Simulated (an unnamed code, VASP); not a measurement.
Hg: VASP beside the unnamed code

```
CELL_PARAMETERS angstrom
2.99171 0.00000 0.00000
-1.49585 2.59089 0.00000
0.00000 0.00000 10.07016
ATOMIC_POSITIONS crystal
Hg 0.00000 0.00000 0.00000
Hg 0.00000 0.00000 0.50000
Hg 0.33333 0.66667 0.25000
Hg 0.66667 0.33333 0.75000
```

Alike in both runs: task single point; functional LDA; k mesh 13 × 13 × 4; occupations fermi-dirac, width 0.1 eV; no spin polarisation.

```csv
,VASP,unnamed code
version,VASP 6.6.1,unnamed code
potentials or method,"VASP PAW LDA potentials, release 64 (Hg), cutoff 520 eV","plane waves (420 eV) with PAW, scalar-relativistic"
valence electrons in the cell,48,80
```

```csv
,VASP,unnamed code,unnamed code less VASP
pressure (GPa),11.0,9.8,-1.26
"traceless stress, the component that is largest in VASP (GPa)",-0.36,-0.31,+0.055
```

LDA's correlation is that of Perdew and Zunger in VASP and of Perdew and Wang (1992) in the unnamed code. VASP's potentials hold 48 valence electrons a cell and the unnamed code's 80, so a difference there can come from the potentials and not from the codes.

Neither program's run includes spin-orbit coupling.

Cost of the runs:

|  | VASP | unnamed code |
| --- | --- | --- |
| wall time | not given | 4.6 s |
| run on | 1 core | 2 threads |
| processor | Intel Xeon 6975P-C | Arm Neoverse V1 |
| launch command | `mpirun -np 1 vasp_std > vasp.out` | not recorded |

Each run was timed once on a shared host, so it is rough. A run may also have computed things that aren't shown. The unnamed code was a development build. These times show the scale of the cost.
